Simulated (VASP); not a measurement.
Here is a VASP 6.6.1 calculation.

Contents of POSCAR:

```
BN
1.0
    2.5433275255      0.0000000000      0.0000000000
   -1.2716637627      2.2025862472      0.0000000000
    0.0000000000      0.0000000000      4.2068499754
B N
2 2
Direct
    0.3333333333      0.6666666667     -0.0003036442
    0.6666666667      0.3333333333      0.4996963558
    0.3333333333      0.6666666667      0.3743036442
    0.6666666667      0.3333333333      0.8743036442
```

The input INCAR.step1:

```
SYSTEM = BN
PREC = Accurate
ENCUT = 1460
ISMEAR = 0
SIGMA = 0.02
LREAL = .FALSE.
LASPH = .TRUE.
NELM = 120
NBANDS = 16
GGA = PE
ALGO = Normal
EDIFF = 1E-5
LWAVE = .TRUE.
LCHARG = .FALSE.
GGA_COMPAT = .FALSE.
```

File INCAR.step2:

```
SYSTEM = BN
PREC = Accurate
ENCUT = 1460
EDIFF = 1E-6
ISMEAR = 0
SIGMA = 0.02
LREAL = .FALSE.
LASPH = .TRUE.
NELM = 120
ALGO = Normal
ISIF = 2
LWAVE = .FALSE.
LCHARG = .FALSE.
METAGGA = R2SCAN
LMIXTAU = .TRUE.
NBANDS = 16
ISTART = 1
GGA_COMPAT = .FALSE.
```

File KPOINTS:

```
Automatic mesh
0
G
  9 9 6
  0 0 0
```

Potentials or basis: VASP PAW PBE potentials, release 64 (B_h, N_h).

Command:

```bash
$ cat potpaw_PBE.64/B_h/POTCAR potpaw_PBE.64/N_h/POTCAR > POTCAR
$ cp INCAR.step1 INCAR
$ mpirun -np 1 vasp_std > vasp.out
$ cp INCAR.step2 INCAR
$ mpirun -np 1 vasp_std > vasp.out
```

Question: Predict the band gap on the k mesh.

Answer: 5.74 eV (least direct gap 8.99 eV).

Question: Estimate the pressure.

Answer: -0.2 GPa.

Forces on the atoms (eV/Å):
```
B    0.000  0.000  0.003
B    0.000  0.000  0.003
N    0.000  0.000 -0.003
N    0.000  0.000 -0.003
```

Caveat: the PAW data sets were made with another functional, which shifts forces and pressure a little. A k mesh can miss the band edges.

Cost: the r2SCAN single point behind this (4 atoms in its input) took 4.3 min of wall time on one MPI rank of Intel Xeon Platinum 8259CL (Skylake/Cascade Lake). The host was shared with other jobs, which can slow a run.
